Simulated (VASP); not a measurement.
Wanted: the native input for a VASP 6.6.1 run.

```yaml
Task: electric field gradients
Functional: PBE
Potentials_or_basis: VASP PAW PBE potentials, release 64 (Pb_d)
Cutoff: 520 eV
k_mesh: 13 × 13 × 13
Occupations: fermi-dirac, width 0.05 eV
Spin: no spin polarisation
Dipole_correction: no
Further_INCAR_settings: ALGO = Normal; EDIFF = 1e-08; NBANDS = 13
```

The structure of Pb lies in POSCAR:

```
Pb
1.0
    0.0000000000      2.4694619209      2.4694619209
    2.4694619209      0.0000000000      2.4694619209
    2.4694619209      2.4694619209      0.0000000000
Pb
1
Direct
    0.0000000000      0.0000000000      0.0000000000
```

These files were run (other wordings do the same):

INCAR

```
PREC = Accurate
ENCUT = 520
EDIFF = 1E-8
ISMEAR = -1
SIGMA = 0.05
LREAL = F
LASPH = T
NELM = 100
ALGO = Normal
ISIF = 2
LWAVE = F
LCHARG = F
GGA = PE
LEFG = T
NBANDS = 13
```

KPOINTS

```
regular mesh
0
Gamma
  13 13 13
```

Potentials or basis: VASP PAW PBE potentials, release 64 (Pb_d).

Run with:

```bash
$ cat potpaw_PBE.64/Pb_d/POTCAR > POTCAR
$ mpirun -np 1 vasp_std > vasp.out
```

It gave:

```yaml
Pressure: 2.7 GPa
Band_gap_on_the_k_mesh: zero (bands 7 and 8 overlap by 9.15 eV)
Largest_electric_field_gradient_by_atom: under 0.05 V/Å² on every atom
```

Caveat: spin-orbit coupling is left out, which moves the levels of the heavy elements.

It took 16 s on 1 thread of Intel(R) Xeon(R) 6975P-C (Granite Rapids), on a shared host, peak memory 0.18 GiB.
